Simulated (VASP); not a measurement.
# MoS2 (R3m) in VASP: further runs

Aim: see how the results for MoS2 move with the level of theory and the settings. Levels: revPBE+D3(BJ), revPBE+D4. Tasks: single point, relaxation of cell and atoms.

Program: VASP 6.6.1. These are calculated values, not measurements. Logs are shortened: lines on timing, memory, paths and dates and some standing lists are left out, and cuts for length are marked.

### Step 1. The cell of the first run

The structure is trigonal, space group R3m (No. 160). The conventional cell has a = 3.134 Å, b = 3.134 Å, c = 17.369 Å, α = 90.00°, β = 90.00°, γ = 120.00°. Mo (site symmetry 3m) has 6 S at 2.39 Å and 6 Mo at 3.13 Å within 3.2 Å. Within 3.3 Å of S (site symmetry 3m) lie 3 Mo at 2.39 Å and 10 S at 3.13 to 3.22 Å. Within 3.3 Å of S (site symmetry 3m) lie 3 Mo at 2.39 Å and 10 S at 3.13 to 3.22 Å.

### Step 2. Single point, revPBE+D3(BJ)

Contents of INCAR:

```
SYSTEM = MoS2
  ALGO = Normal
  EDIFF = 1E-7
  ENCUT = 520
  GGA = RE
  ISIF = 2
  ISMEAR = -1
  IVDW = 12
  LASPH = .True.
  LCHARG = .False.
  LREAL = .False.
  LWAVE = .False.
  NBANDS = 20
  NELM = 100
  PREC = Accurate
  SIGMA = 0.05
```

Contents of KPOINTS:

```
k-points
0
Gamma
  10 10 10
  0 0 0
```

Contents of POSCAR:

```
MoS2
1.0
    1.5669973721      0.9047063546      5.7895311812
   -1.5669973721      0.9047063546      5.7895311812
    0.0000000000     -1.8094127092      5.7895311812
Mo S
1 2
Direct
    0.0000554825      0.0000554825      0.0000554825
    0.4235653605      0.4235653605      0.4235653605
    0.2433791570      0.2433791570      0.2433791570
```

Potentials or basis: VASP PAW PBE potentials, release 64 (Mo_sv, S).

The run is started by

```
$ cat potpaw_PBE.64/Mo_sv/POTCAR potpaw_PBE.64/S/POTCAR > POTCAR
$ mpirun -np 1 vasp_std > vasp.out
```

OUTCAR:

```text
SYSTEM = MoS2
   EDIFF = 1E-7
   ENCUT = 520
   GGA = RE
   ISIF = 2
   ISMEAR = -1
   IVDW = 12
   LASPH = .True.
   LREAL = .False.
   NELM = 100
   PREC = Accurate
 IVDW          = 12

 ion  position               nearest neighbor table
   1  0.000  0.000  0.000-   3 2.39   3 2.39   3 2.39   2 2.39   2 2.39   2 2.39
   2  0.424  0.424  0.424-   1 2.39   1 2.39   1 2.39
   3  0.243  0.243  0.243-   1 2.39   1 2.39   1 2.39

  LATTYP: Found a trigonal (rhomboedric) cell.
 ALAT       =     6.0656941606
 COS(alpha) =     0.8665232836

  Lattice vectors:

 A1 = (   1.5669973721,   0.9047063546,   5.7895311812)
 A2 = (  -1.5669973721,   0.9047063546,   5.7895311812)
 A3 = (   0.0000000000,  -1.8094127092,   5.7895311812)

Analysis of symmetry for initial positions (statically):
=====================================================================
 Subroutine PRICEL returns:
 Original cell was already a primitive cell.

 Routine SETGRP: Setting up the symmetry group for a
 trigonal (rhombohedral) supercell.

 Subroutine GETGRP returns: Found  6 space group operations
 (whereof  6 operations were pure point group operations)
 out of a pool of 12 trial point group operations.

The static configuration has the point symmetry C_3v.

Analysis of symmetry for dynamics (positions and initial velocities):
=====================================================================
 Subroutine PRICEL returns:
 Original cell was already a primitive cell.

 Routine SETGRP: Setting up the symmetry group for a
 trigonal (rhombohedral) supercell.

 Subroutine GETGRP returns: Found  6 space group operations
 (whereof  6 operations were pure point group operations)
 out of a pool of 12 trial point group operations.

The dynamic configuration has the point symmetry C_3v.

 Subroutine INISYM returns: Found  6 space group operations
 (whereof  6 operations are pure point group operations),
 and found     1 'primitive' translations

----------------------------------------------------------------------------------------

                                     Primitive cell

  volume of cell :      49.2460

  direct lattice vectors                    reciprocal lattice vectors
     1.566997372  0.904706355  5.789531181     0.319081582  0.184221837  0.057575186
    -1.566997372  0.904706355  5.789531181    -0.319081582  0.184221837  0.057575186
     0.000000000 -1.809412709  5.789531181     0.000000000 -0.368443674  0.057575186

  length of vectors
     6.065694161  6.065694161  6.065694161     0.372915061  0.372915061  0.372915061

  position of ions in fractional coordinates (direct lattice)
     0.000055483  0.000055483  0.000055483
     0.423565360  0.423565360  0.423565360
     0.243379157  0.243379157  0.243379157

  ion indices of the primitive-cell ions
   primitive index   ion index
                 1           1
                 2           2
                 3           3

----------------------------------------------------------------------------------------

 KPOINTS: k-points

Automatic generation of k-mesh.
 Grid dimensions read from file:
 generate k-points for:   10   10   10

 Generating k-lattice:

  Cartesian coordinates                     Fractional coordinates (reciprocal lattice)
     0.031908158  0.018422184  0.005757519     0.100000000  0.000000000 -0.000000000
    -0.031908158  0.018422184  0.005757519     0.000000000  0.100000000 -0.000000000
     0.000000000 -0.036844367  0.005757519    -0.000000000 -0.000000000  0.100000000

  Length of vectors
     0.037291506  0.037291506  0.037291506

  Shift w.r.t. Gamma in fractional coordinates (k-lattice)
     0.000000000  0.000000000  0.000000000

 Subroutine IBZKPT returns following result:
 ===========================================

 Found    116 irreducible k-points:

 Following reciprocal coordinates:
            Coordinates               Weight
  0.000000  0.000000  0.000000      1.000000
  0.100000 -0.000000  0.000000      6.000000
  0.200000 -0.000000  0.000000      6.000000
  0.300000  0.000000 -0.000000      6.000000
  0.400000  0.000000 -0.000000      6.000000
  0.500000 -0.000000 -0.000000      3.000000
[... 16 lines left out ...]
  0.300000  0.300000  0.000000      6.000000
  0.400000  0.300000 -0.000000     12.000000
 [... further k-points ...]
   k-points           NKPTS =    116   k-points in BZ     NKDIM =    116   number of bands    NBANDS=     20
   number of dos      NEDOS =    301   number of ions     NIONS =      3
   total plane-waves  NPLWV = 110592
   dimension x,y,z NGX =    48 NGY =   48 NGZ =   48
   dimension x,y,z NGXF=    96 NGYF=   96 NGZF=   96
   ions per type =               1   2
   NGX,Y,Z   is equivalent  to a cutoff of  13.16, 13.16, 13.16 a.u.
   NGXF,Y,Z  is equivalent  to a cutoff of  26.31, 26.31, 26.31 a.u.
 SYSTEM =  MoS2
   PREC   = accura    normal or accurate (medium, high low for compatibility)
   ISTART =      0    job   : 0-new  1-cont  2-samecut
   ICHARG =      2    charge: 1-file 2-atom 10-const
   ISPIN  =      1    spin polarized calculation?
   LNONCOLLINEAR =      F non collinear calculations
   LSORBIT =      F    spin-orbit coupling
   LASPH  =      T    aspherical Exc in radial PAW
   ENCUT  =  520.0 eV  38.22 Ry    6.18 a.u.  11.28 11.28 11.28*2*pi/ulx,y,z
   NELM   =    100;   NELMIN=  2; NELMDL= -5     # of ELM steps
   EDIFF  = 0.1E-06   stopping-criterion for ELM
   LREAL  =      F    real-space projection
   EDIFFG = 0.1E-05   stopping-criterion for IOM
   NSW    =      0    number of steps for IOM
   IBRION =     -1    ionic relax: 0-MD 1-quasi-New 2-CG
   NFREE  =      0    steps in history (QN), initial steepest desc. (CG)
   ISIF   =      2    stress and relaxation
   ISYM   =      2    0-nonsym 1-usesym 2-fastsym
   POTIM  = 0.5000    time-step for ionic-motion
   TEBEG  =    0.0;   TEEND  =   0.0 temperature during run
   PSTRESS=    0.0 pullay stress
   NELECT =      26.0000    total number of electrons
   NUPDOWN=      -1.0000    fix difference up-down
   EMIN   =  10.00;   EMAX   =-10.00  energy-range for DOS
   EFERMI =   0.00;   METHOD = LEGACY
   ISMEAR =    -1;   SIGMA  =   0.05  broadening in eV -4-tet -1-fermi 0-gaus
   EFERMI_NEDOS =   21; number of points for ismear=-14 and -15
   IALGO  =     38    algorithm
   IMIX   =      4    mixing-type and parameters
     AMIX     =   0.40;   BMIX     =  1.00
     AMIX_MAG =   1.60;   BMIX_MAG =  1.00
  volume/ion in A,a.u.               =      16.42       110.78
  Fermi-wavevector in a.u.,A,eV,Ry     =   1.323150  2.500391 23.820074  1.750726
  Thomas-Fermi vector in A             =   2.452779
   LORBIT       =      0    0 simple, 1 ext, 2 COOP (PROOUT), +10 PAW based schemes
   GGA     = RE    functional components
   LHFCALC =     F    Hartree Fock is set to
   AEXX    =    0.0000 exact exchange contribution
   IVDW    =    12    specifies the selected vdW correction
   LEPSILON=     F    determine dielectric tensor
   LRPA    =     F    only Hartree local field effects (RPA)
 non-spin polarized calculation
  energy-cutoff  :      520.00
  volume of cell :       49.25
 maximum number of plane-waves:      1341
 NGX is ok and might be reduce to    48

 number of electron      25.9999999 magnetization

 Free energy of the ion-electron system (eV)
  ---------------------------------------------------
  ext. energy  EPLUGINS =         0.00000000
  ---------------------------------------------------
  free energy    TOTEN  =       -20.52221954 eV

  energy without entropy =      -20.52220562  energy(sigma->0) =      -20.52221258

 E-fermi :   9.2197     XC(G=0): -11.2785

 val. band max:        8.9479467985   @ k =   0.5000   0.5000   0.5000
 cond. band min:       9.5646170410   @ k =  -0.2000   0.2000   0.0000
 fundamental gap:      0.6166702425
 Fermi energy:         9.2197450833

 k-point     1 :       0.0000    0.0000    0.0000
  band No.  band energies     occupation
      1     -52.7946      2.00000
      2     -26.9723      2.00000
      3     -26.7111      2.00000
      4     -26.7111      2.00000
      5      -6.6070      2.00000
      6      -4.5637      2.00000
[... 12 lines left out ...]
     19      16.6664      0.00000
     20      18.5397      0.00000

 k-point     2 :       0.1000   -0.0000    0.0000
  band No.  band energies     occupation
      1     -52.7902      2.00000
      2     -26.9638      2.00000
      3     -26.7539      2.00000
      4     -26.7208      2.00000
      5      -6.4444      2.00000
      6      -4.5224      2.00000
[... 12 lines left out ...]
     19      17.2613      0.00000
     20      18.1742      0.00000

 k-point     3 :       0.2000   -0.0000    0.0000
  band No.  band energies     occupation
      1     -52.7787      2.00000
      2     -26.9416      2.00000
      3     -26.8645      2.00000
      4     -26.7460      2.00000
      5      -5.9888      2.00000
      6      -4.4056      2.00000
[... 12 lines left out ...]
     19      17.2247      0.00000
     20      18.2445      0.00000

 k-point     4 :       0.3000    0.0000   -0.0000
  band No.  band energies     occupation
      1     -52.7645      2.00000
      2     -26.9987      2.00000
      3     -26.9141      2.00000
      4     -26.7770      2.00000
      5      -5.3418      2.00000
      6      -4.2434      2.00000
[... 12 lines left out ...]
     19      16.7071      0.00000
     20      17.2953      0.00000

 k-point     5 :       0.4000    0.0000   -0.0000
  band No.  band energies     occupation
      1     -52.7529      2.00000
      2     -27.1053      2.00000
      3     -26.8917      2.00000
      4     -26.8019      2.00000
      5      -4.7027      2.00000
      6      -4.1037      2.00000
[... 12 lines left out ...]
     19      15.6511      0.00000
     20      16.4073      0.00000
[... 353 lines left out ...]
      6      -4.0095      2.00000
[... 12 lines left out ...]
     19      17.0051      0.00000
     20      17.8966      0.00000

 k-point    22 :      -0.2000    0.2000    0.0000
  band No.  band energies     occupation
      1     -52.7579      2.00000
      2     -27.0212      2.00000
      3     -26.9013      2.00000
      4     -26.8315      2.00000
      5      -5.0280      2.00000
      6      -4.1226      2.00000
[... 12 lines left out ...]
     19      17.5051      0.00000
     20      18.0511      0.00000

 k-point    23 :       0.3000    0.3000    0.0000
  band No.  band energies     occupation
      1     -52.7645      2.00000
      2     -26.9986      2.00000
      3     -26.9141      2.00000
      4     -26.7770      2.00000
      5      -5.2635      2.00000
      6      -4.3595      2.00000
[... 12 lines left out ...]
     19      16.7156      0.00000
     20      17.7561      0.00000

 k-point    24 :       0.4000    0.3000   -0.0000
  band No.  band energies     occupation
      1     -52.7565      2.00000
      2     -27.0547      2.00000
      3     -26.8987      2.00000
      4     -26.8128      2.00000
      5      -4.8391      2.00000
      6      -4.2532      2.00000
[... 12 lines left out ...]
     19      16.5518      0.00000
     20      17.7212      0.00000

 [... further k-points ...]

------------------------ aborting loop because EDIFF is reached ----------------------------------------

 Edisp (eV)   -2.71358

 E8    (eV) :    -1.8350

  FORCE on cell =-STRESS in cart. coord.  units (eV):
  Direction    XX          YY          ZZ          XY          YZ          ZX
  --------------------------------------------------------------------------------------
  -------------------------------------------------------------------------------------
  Total      -0.05162    -0.05162    -0.06772     0.00000     0.00000     0.00000
  in kB      -1.67938    -1.67938    -2.20314     0.00000     0.00000     0.00000
  external pressure =       -1.85 kB  Pullay stress =        0.00 kB

 VOLUME and BASIS-vectors are now :
 -----------------------------------------------------------------------------
  energy-cutoff  :      520.00
  volume of cell :       49.25
      direct lattice vectors                 reciprocal lattice vectors
     1.566997372  0.904706355  5.789531181     0.319081582  0.184221837  0.057575186
    -1.566997372  0.904706355  5.789531181    -0.319081582  0.184221837  0.057575186
     0.000000000 -1.809412709  5.789531181     0.000000000 -0.368443674  0.057575186

 POSITION                                       TOTAL-FORCE (eV/Angst)
 -----------------------------------------------------------------------------------
      0.00000      0.00000      0.00096         0.000000     -0.000000      0.000627
      0.00000      0.00000      7.35673         0.000000     -0.000000     -0.019344
      0.00000      0.00000      4.22715         0.000000      0.000000      0.018717
 -----------------------------------------------------------------------------------
    total drift:                                0.000000     -0.000000      0.000040

  FREE ENERGIE OF THE ION-ELECTRON SYSTEM (eV)
  ---------------------------------------------------
  free  energy   TOTEN  =       -23.2358022825 eV

  energy  without entropy=      -23.2357883603  energy(sigma->0) =      -23.23579532
```

Run time: 6.8 min. Hardware: 1 thread of AMD EPYC 7R13 (Zen 3), shared host; peak memory 0.35 GiB.

What came out:

| Item | Value |
| --- | --- |
| Free energy | -23.2358 eV |
| Pressure | -0.2 GPa |
| Largest force | 0.019 eV/Å |
| Band gap on the k mesh | 0.62 eV (least direct gap 1.94 eV) |
| Dispersion energy per atom | -0.905 eV |

Forces on the atoms (eV/Å):
```
Mo   0.000  0.000  0.001
S    0.000  0.000 -0.019
S    0.000  0.000  0.019
```

Caveat: the PAW data sets were made with another functional, which shifts forces and pressure a little. A k mesh can miss the band edges.

### Step 3. Single point, revPBE+D4

This run uses another cell than the first one, of 16.65 Å³/atom.

Contents of INCAR:

```
ALGO = Normal
EDIFF = 1E-7
ENCUT = 520
GGA = RE
ISIF = 2
ISMEAR = -1
IVDW = 13
LASPH = True
LCHARG = True
LELF = True
LREAL = False
LVHAR = True
LWAVE = False
NBANDS = 20
NELM = 80
PREC = Accurate
SIGMA = 0.05
```

Contents of KPOINTS:

```
k-points
0
Gamma
  10 10 10
```

Contents of POSCAR:

```
MoS2
1.0
    1.5713896444      0.9072422342      5.8406531152
   -1.5713896444      0.9072422342      5.8406531152
    0.0000000000     -1.8144844684      5.8406531152
Mo S
1 2
Direct
    0.0000658196      0.0000658196      0.0000658196
    0.4226844950      0.4226844950      0.4226844950
    0.2442496854      0.2442496854      0.2442496854
```

Potentials or basis: VASP PAW PBE potentials, release 64 (Mo_sv, S).

The run is started by

```
$ cat potpaw_PBE.64/Mo_sv/POTCAR potpaw_PBE.64/S/POTCAR > POTCAR
$ mpirun -np 1 vasp_std > vasp.out
```

Wall time 6.4 min (1 thread of AMD EPYC 7R13 (Zen 3), shared host); peak memory 0.34 GiB.

Results (log left out):

```yaml
Free_energy: -23.0900 eV
Pressure: -0.2 GPa
Largest_force: 0.040 eV/Å
Band_gap_on_the_k_mesh: 0.68 eV (least direct gap 1.98 eV)
Dispersion_energy_per_atom: -0.843 eV
```

Forces on the atoms (eV/Å):
```
Mo   0.000  0.000  0.006
S    0.000  0.000 -0.040
S    0.000  0.000  0.034
```

Stress tensor (GPa, compression positive):
```
-0.14  0.00  0.00
 0.00 -0.14  0.00
 0.00  0.00 -0.26
```

Levels at points of the mesh, in eV from the valence-band top:
```tsv
k point	band 9	band 10	band 11	band 12	band 13	band 14	band 15	band 16	band 17	band 18
(0.00, 0.00, 0.00)	-3.49	-2.41	-2.41	-1.50	-0.96	1.82	1.82	2.30	2.30	5.55
(0.50, 0.00, 0.00)	-5.25	-4.19	-2.50	-1.69	-1.67	1.53	1.87	3.09	3.46	5.30
(0.50, 0.50, 0.00)	-4.88	-4.03	-3.30	-2.06	-1.49	1.45	2.05	2.86	3.85	6.01
(0.50, 0.50, 0.50)	-3.53	-3.53	-2.35	-2.35	0.00	1.98	1.98	2.07	2.07	5.59
```

Caveat: the PAW data sets were made with another functional, which shifts forces and pressure a little. A k mesh can miss the band edges.

(Part 1 of 2 ends here.)
